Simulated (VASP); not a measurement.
# Ta5W (Cmmm) in VASP: single point with PBE

Aim: the single point of Ta5W with PBE.

Everything below comes from runs of VASP 6.6.1. Logs are shortened: lines on timing, memory, paths and dates and some standing lists are left out, and cuts for length are marked.

## Step 1: The cell of the first run

The structure is orthorhombic, space group Cmmm (No. 65). Conventional cell: a = 3.284 Å, b = 4.675 Å, c = 13.954 Å, α = 90.00°, β = 90.00°, γ = 90.00°. Within 3.7 Å of Ta (site symmetry mm2) lie 4 W at 2.78 to 3.24 Å and 10 Ta at 2.86 to 3.33 Å. Within 3.8 Å of Ta (site symmetry mm2) lie 14 Ta at 2.86 to 3.33 Å. Ta (site symmetry mmm) has 14 Ta at 2.86 to 3.33 Å within 3.8 Å. W (site symmetry mmm) has 8 Ta at 2.78 to 3.24 Å and 6 W at 2.86 to 3.28 Å within 3.7 Å.

## Step 2: Single point, PBE

INCAR reads:

```
SYSTEM = Ta5W
PREC = Accurate ; ENCUT = 520
EDIFF = 1E-7 ; ISMEAR = 0
SIGMA = 0.1 ; LREAL = .FALSE.
LASPH = .TRUE. ; NELM = 60
ALGO = Fast ; ISIF = 2
LWAVE = .FALSE. ; LCHARG = .FALSE.
GGA = PE ; NBANDS = 44
```

KPOINTS reads:

```
regular mesh
0
G
  14 14 4
  0 0 0
```

POSCAR reads:

```
Ta5W
1.0
    1.6420688000     -2.3373957000      0.0000000000
    1.6420688000      2.3373957000      0.0000000000
    0.0000000000      0.0000000000     13.9541769000
Ta W
5 1
Direct
    0.0000000000      0.0000000000      0.1603900000
    0.5000000000      0.5000000000      0.3301450000
    0.0000000000      0.0000000000      0.5000000000
    0.5000000000      0.5000000000      0.6698550000
    0.0000000000      0.0000000000      0.8396100000
    0.5000000000      0.5000000000      0.0000000000
```

Potentials or basis: VASP PAW PBE potentials, release 64 (Ta_pv, W_sv).

Command:

```sh
> cat potpaw_PBE.64/Ta_pv/POTCAR potpaw_PBE.64/W_sv/POTCAR > POTCAR
> mpirun -np 1 vasp_std > vasp.out
```

OUTCAR:

```text
SYSTEM = Ta5W
   PREC = Accurate
   ENCUT = 520
   EDIFF = 1E-7
   ISMEAR = 0
   LREAL = .FALSE.
   LASPH = .TRUE.
   NELM = 60
   ISIF = 2
   GGA = PE

 ion  position               nearest neighbor table
   1  0.000  0.000  0.160-   6 2.78   6 2.78   2 2.88   2 2.88   6 3.24   6 3.24   2 3.33   2 3.33

   2  0.500  0.500  0.330-   1 2.88   1 2.88   3 2.88   3 2.88   1 3.33   1 3.33   3 3.33   3 3.33

   3  0.000  0.000  0.500-   2 2.88   4 2.88   2 2.88   4 2.88   2 3.33   4 3.33   2 3.33   4 3.33

   4  0.500  0.500  0.670-   5 2.88   5 2.88   3 2.88   3 2.88   5 3.33   5 3.33   3 3.33   3 3.33

   5  0.000  0.000  0.840-   6 2.78   6 2.78   4 2.88   4 2.88   6 3.24   6 3.24   4 3.33   4 3.33

   6  0.500  0.500  0.000-   1 2.78   5 2.78   1 2.78   5 2.78   1 3.24   5 3.24   1 3.24   5 3.24

  LATTYP: Found a base centered orthorhombic cell.
 ALAT       =     3.2841376000
 B/A-ratio  =     1.4234456559
 C/A-ratio  =     4.2489623151

  Lattice vectors:

 A1 = (   1.6420688000,  -2.3373957000,   0.0000000000)
 A2 = (   1.6420688000,   2.3373957000,   0.0000000000)
 A3 = (   0.0000000000,   0.0000000000,  13.9541769000)

Analysis of symmetry for initial positions (statically):
=====================================================================
 Subroutine PRICEL returns:
 Original cell was already a primitive cell.

 Routine SETGRP: Setting up the symmetry group for a
 base centered orthorhombic supercell.

 Subroutine GETGRP returns: Found  8 space group operations
 (whereof  8 operations were pure point group operations)
 out of a pool of  8 trial point group operations.

The static configuration has the point symmetry D_2h.

Analysis of symmetry for dynamics (positions and initial velocities):
=====================================================================
 Subroutine PRICEL returns:
 Original cell was already a primitive cell.

 Routine SETGRP: Setting up the symmetry group for a
 base centered orthorhombic supercell.

 Subroutine GETGRP returns: Found  8 space group operations
 (whereof  8 operations were pure point group operations)
 out of a pool of  8 trial point group operations.

The dynamic configuration has the point symmetry D_2h.

 Subroutine INISYM returns: Found  8 space group operations
 (whereof  8 operations are pure point group operations),
 and found     1 'primitive' translations

----------------------------------------------------------------------------------------

                                     Primitive cell

  volume of cell :     107.1169

  direct lattice vectors                    reciprocal lattice vectors
     1.642068800 -2.337395700  0.000000000     0.304493941 -0.213913288  0.000000000
     1.642068800  2.337395700  0.000000000     0.304493941  0.213913288  0.000000000
     0.000000000  0.000000000 13.954176900     0.000000000  0.000000000  0.071663130

  length of vectors
     2.856537870  2.856537870 13.954176900     0.372122903  0.372122903  0.071663130

  position of ions in fractional coordinates (direct lattice)
     0.000000000  0.000000000  0.160390000
     0.500000000  0.500000000  0.330145000
     0.000000000  0.000000000  0.500000000
     0.500000000  0.500000000  0.669855000
     0.000000000  0.000000000  0.839610000
     0.500000000  0.500000000  0.000000000

  ion indices of the primitive-cell ions
   primitive index   ion index
                 1           1
                 2           2
                 3           3
                 4           4
                 5           5
                 6           6

----------------------------------------------------------------------------------------

 KPOINTS: regular mesh

Automatic generation of k-mesh.
 Grid dimensions read from file:
 generate k-points for:   14   14    4

 Generating k-lattice:

  Cartesian coordinates                     Fractional coordinates (reciprocal lattice)
     0.021749567 -0.015279521  0.000000000     0.071428571  0.000000000  0.000000000
     0.021749567  0.015279521  0.000000000     0.000000000  0.071428571  0.000000000
     0.000000000  0.000000000  0.017915783     0.000000000  0.000000000  0.250000000

  Length of vectors
     0.026580207  0.026580207  0.017915783

  Shift w.r.t. Gamma in fractional coordinates (k-lattice)
     0.000000000  0.000000000  0.000000000

 Subroutine IBZKPT returns following result:
 ===========================================

 Found    171 irreducible k-points:

 Following reciprocal coordinates:
            Coordinates               Weight
  0.000000  0.000000  0.000000      1.000000
  0.071429 -0.000000  0.000000      4.000000
  0.142857  0.000000  0.000000      4.000000
  0.214286  0.000000  0.000000      4.000000
  0.285714  0.000000  0.000000      4.000000
  0.357143 -0.000000  0.000000      4.000000
[... 16 lines left out ...]
  0.214286  0.142857  0.000000      4.000000
  0.285714  0.142857  0.000000      4.000000
 [... further k-points ...]
   k-points           NKPTS =    171   k-points in BZ     NKDIM =    171   number of bands    NBANDS=     44
   number of dos      NEDOS =    301   number of ions     NIONS =      6
   total plane-waves  NPLWV =  62208
   dimension x,y,z NGX =    24 NGY =   24 NGZ =  108
   dimension x,y,z NGXF=    48 NGYF=   48 NGZF=  216
   ions per type =               5   1
   NGX,Y,Z   is equivalent  to a cutoff of  13.97, 13.97, 12.87 a.u.
   NGXF,Y,Z  is equivalent  to a cutoff of  27.94, 27.94, 25.73 a.u.
 SYSTEM =  Ta5W
   PREC   = accura    normal or accurate (medium, high low for compatibility)
   ISTART =      0    job   : 0-new  1-cont  2-samecut
   ICHARG =      2    charge: 1-file 2-atom 10-const
   ISPIN  =      1    spin polarized calculation?
   LNONCOLLINEAR =      F non collinear calculations
   LSORBIT =      F    spin-orbit coupling
   LASPH  =      T    aspherical Exc in radial PAW
   ENCUT  =  520.0 eV  38.22 Ry    6.18 a.u.   5.31  5.31 25.95*2*pi/ulx,y,z
   NELM   =     60;   NELMIN=  2; NELMDL= -5     # of ELM steps
   EDIFF  = 0.1E-06   stopping-criterion for ELM
   LREAL  =      F    real-space projection
   EDIFFG = 0.1E-05   stopping-criterion for IOM
   NSW    =      0    number of steps for IOM
   IBRION =     -1    ionic relax: 0-MD 1-quasi-New 2-CG
   NFREE  =      0    steps in history (QN), initial steepest desc. (CG)
   ISIF   =      2    stress and relaxation
   ISYM   =      2    0-nonsym 1-usesym 2-fastsym
   POTIM  = 0.5000    time-step for ionic-motion
   TEBEG  =    0.0;   TEEND  =   0.0 temperature during run
   PSTRESS=    0.0 pullay stress
   NELECT =      69.0000    total number of electrons
   NUPDOWN=      -1.0000    fix difference up-down
   EMIN   =  10.00;   EMAX   =-10.00  energy-range for DOS
   EFERMI =   0.00;   METHOD = LEGACY
   ISMEAR =     0;   SIGMA  =   0.10  broadening in eV -4-tet -1-fermi 0-gaus
   EFERMI_NEDOS =   21; number of points for ismear=-14 and -15
   IALGO  =     68    algorithm
   IMIX   =      4    mixing-type and parameters
     AMIX     =   0.40;   BMIX     =  1.00
     AMIX_MAG =   1.60;   BMIX_MAG =  1.00
  volume/ion in A,a.u.               =      17.85       120.48
  Fermi-wavevector in a.u.,A,eV,Ry     =   1.413856  2.671801 27.197903  1.998990
  Thomas-Fermi vector in A             =   2.535459
   LORBIT       =      0    0 simple, 1 ext, 2 COOP (PROOUT), +10 PAW based schemes
   GGA     = PE    functional components
   LHFCALC =     F    Hartree Fock is set to
   AEXX    =    0.0000 exact exchange contribution
   IVDW    =     0    specifies the selected vdW correction
   LEPSILON=     F    determine dielectric tensor
   LRPA    =     F    only Hartree local field effects (RPA)
 non-spin polarized calculation
 RMM-DIIS sequential band-by-band and
 Gauss-broadening in eV      SIGMA  =   0.10
  energy-cutoff  :      520.00
  volume of cell :      107.12
 maximum number of plane-waves:      2918
 NGX is ok and might be reduce to    24

 number of electron      69.0000005 magnetization

 Free energy of the ion-electron system (eV)
  ---------------------------------------------------
  ext. energy  EPLUGINS =         0.00000000
  ---------------------------------------------------
  free energy    TOTEN  =       -72.13806875 eV

  energy without entropy =      -72.10807201  energy(sigma->0) =      -72.12307038

 E-fermi :   6.1741     XC(G=0): -12.7129

 val. band max:        6.1739513512   @ k =   0.1429   0.0000   0.2500
 cond. band min:       6.1760024202   @ k =  -0.2857   0.1429   0.5000
 fundamental gap:      0.0020510690
 Fermi energy:         6.1740740562

 k-point     1 :       0.0000    0.0000    0.0000
  band No.  band energies     occupation
      1     -67.2767      2.00000
      2     -31.5320      2.00000
      3     -31.2459      2.00000
      4     -31.0951      2.00000
      5     -27.9770      2.00000
      6     -27.8024      2.00000
[... 36 lines left out ...]
     43       9.4596      0.00000
     44       9.7644      0.00000

 k-point     2 :       0.0714   -0.0000    0.0000
  band No.  band energies     occupation
      1     -67.2747      2.00000
      2     -31.5273      2.00000
      3     -31.2641      2.00000
      4     -31.1122      2.00000
      5     -27.9630      2.00000
      6     -27.7948      2.00000
[... 36 lines left out ...]
     43       9.5678      0.00000
     44       9.6305      0.00000

 k-point     3 :       0.1429    0.0000    0.0000
  band No.  band energies     occupation
      1     -67.2693      2.00000
      2     -31.5142      2.00000
      3     -31.3307      2.00000
      4     -31.1434      2.00000
      5     -27.9232      2.00000
      6     -27.7773      2.00000
[... 36 lines left out ...]
     43       9.3918      0.00000
     44       9.4617      0.00000

 k-point     4 :       0.2143    0.0000    0.0000
  band No.  band energies     occupation
      1     -67.2614      2.00000
      2     -31.4953      2.00000
      3     -31.4477      2.00000
      4     -31.1653      2.00000
      5     -27.8665      2.00000
      6     -27.7701      2.00000
[... 882 lines left out ...]
     43       9.8507      0.00000
     44      10.0538      0.00000

 k-point    23 :       0.2143    0.1429    0.0000
  band No.  band energies     occupation
      1     -67.2528      2.00000
      2     -31.4954      2.00000
      3     -31.4728      2.00000
      4     -31.2853      2.00000
      5     -27.7816      2.00000
      6     -27.7779      2.00000
[... 36 lines left out ...]
     43      10.4311      0.00000
     44      10.5801      0.00000

 k-point    24 :       0.2857    0.1429    0.0000
  band No.  band energies     occupation
      1     -67.2444      2.00000
      2     -31.6093      2.00000
      3     -31.4538      2.00000
      4     -31.3089      2.00000
      5     -27.8318      2.00000
      6     -27.8206      2.00000
[... 36 lines left out ...]
     43      10.2738      0.00000
     44      10.6936      0.00000

 [... further k-points ...]

------------------------ aborting loop because EDIFF is reached ----------------------------------------

  FORCE on cell =-STRESS in cart. coord.  units (eV):
  Direction    XX          YY          ZZ          XY          YZ          ZX
  --------------------------------------------------------------------------------------
  -------------------------------------------------------------------------------------
  Total        0.1216589      0.0875629      0.1179487      0.0000000      0.0000000      0.0000000
  in kB        1.8196863      1.3097027      1.7641917      0.0000000      0.0000000      0.0000000
  external PRESSURE =       1.6311936 kB  Pullay stress =       0.0000000 kB

 VOLUME and BASIS-vectors are now :
 -----------------------------------------------------------------------------
  energy-cutoff  :      520.00
  volume of cell :      107.12
      direct lattice vectors                 reciprocal lattice vectors
     1.642068800 -2.337395700  0.000000000     0.304493941 -0.213913288  0.000000000
     1.642068800  2.337395700  0.000000000     0.304493941  0.213913288  0.000000000
     0.000000000  0.000000000 13.954176900     0.000000000  0.000000000  0.071663130

 POSITION                                       TOTAL-FORCE (eV/Angst)
 -----------------------------------------------------------------------------------
      0.00000      0.00000      2.23811         0.000000     -0.000000      0.011377
      1.64207      0.00000      4.60690         0.000000     -0.000000      0.000104
      0.00000      0.00000      6.97709         0.000000     -0.000000      0.000000
      1.64207      0.00000      9.34728        -0.000000     -0.000000     -0.000104
      0.00000      0.00000     11.71607        -0.000000     -0.000000     -0.011377
      1.64207      0.00000      0.00000         0.000000      0.000000      0.000000
 -----------------------------------------------------------------------------------
    total drift:                               -0.000000     -0.000000     -0.000000

  FREE ENERGIE OF THE ION-ELECTRON SYSTEM (eV)
  ---------------------------------------------------
  free  energy   TOTEN  =       -72.1380687524 eV

  energy  without entropy=      -72.1080720124  energy(sigma->0) =      -72.12307038
```

Wall time 23 min (1 thread of Intel Xeon 8481C, shared host); peak memory 0.71 GiB.

What came out:

```yaml
Free_energy: -72.1381 eV
Pressure: 0.2 GPa
Largest_force: 0.011 eV/Å
Band_gap_on_the_k_mesh: zero (an odd number of electrons rules out a gap without spin polarisation)
```

Forces in eV/Å, atoms in the order of the input:
```
Ta   0.000  0.000  0.011
Ta   0.000  0.000  0.000
Ta   0.000  0.000  0.000
Ta   0.000  0.000  0.000
Ta   0.000  0.000 -0.011
W    0.000  0.000  0.000
```

Caveat: spin-orbit coupling is left out, which moves the levels of the heavy elements.
